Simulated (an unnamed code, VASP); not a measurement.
## Two plane-wave programs on Zn2H10C8O11

```xyz
31
Lattice="3.4629 0.0309 0.0052 0.0937 10.3106 -0.1144 -0.8537 -0.1054 8.7007" Properties=species:S:1:pos:R:3 pbc="T T T"
Zn    0.1173    4.8030    0.1062
Zn   -0.4862   -0.0921    4.3027
H     0.0987    6.5837    4.9013
H     2.0898    1.1522    8.0349
H     2.5098    3.9145    3.8906
H     0.7066    8.9082    0.3508
H     1.5455    1.8347    3.3751
H     1.1527    3.2263    7.7308
H     1.1622    8.5186    5.1390
H     1.4690    2.1476    4.9775
H     1.9369    2.8235    0.7059
H     1.2354    8.1513    3.5087
C     0.2169    6.0096    2.7499
C     2.7783    0.7992    1.4942
C     2.3917    4.3857    6.0292
C    -0.0020    9.3768    6.9081
C    -0.1379    5.7906    4.1908
C     3.1760    0.5225    0.1036
C     2.7418    4.6901    4.6188
C    -0.3952    9.5800    8.3284
O     0.8435    7.0287    2.3997
O     2.1620    1.8979    1.7583
O     1.7633    3.3011    6.2485
O     0.6143    8.3271    6.5888
O    -0.1573    5.0618    1.9507
O     3.1683   10.2391    2.2444
O     2.7467    5.2203    6.9389
O    -0.4183    0.0282    6.2333
O     1.3512    1.4499    4.2739
O     0.9583    3.5112    8.6916
O     1.3786    8.8769    4.1999
```

Alike in both runs: functional PBE; dispersion D3(BJ); k mesh 6 × 2 × 2; occupations gaussian, width 0.1 eV; no spin polarisation.

The unnamed code relaxed the structure, and its values are those at the end. VASP's run is a single point on that final structure, the one shown.

|  | VASP | unnamed code |
| --- | --- | --- |
| version | VASP 6.6.1 | unnamed code |
| potentials or method | VASP PAW PBE potentials, release 64 (Zn, H, C, O) | scalar-relativistic, plane waves, PAW |
| plane-wave cutoff (eV) | 520 | 420 |
| valence electrons in the cell | 132 | 132 |

|  | VASP | unnamed code | unnamed code less VASP |
| --- | --- | --- | --- |
| gap on the k mesh at the Fermi level (eV) | 2.53 | 2.56 | +0.025 |
| least direct gap on the mesh (eV) | 2.55 | 2.56 | +0.016 |
| pressure (GPa) | 0.6 | 0.1 | -0.54 |
| rms of the force components (eV/Å) | 0.102 | 0.012 | -0.0906 |

Noted on VASP's run: the standard files for N, O and F lose accuracy on very short bonds.

How long it took:

- unnamed code: 85 s of wall time on 8 threads of an Arm Neoverse V2, started by `dft run input.yaml --threads 8 --pin off --max-ram 16384MiB --backend cpu --events-out ev --progress --plain --runs-dir out`.

Each time is that of a single run on a shared host, so it is rough. The unnamed code's time covers its whole relaxation, of 10 steps. The unnamed code was a development build. These times show the scale of the cost.
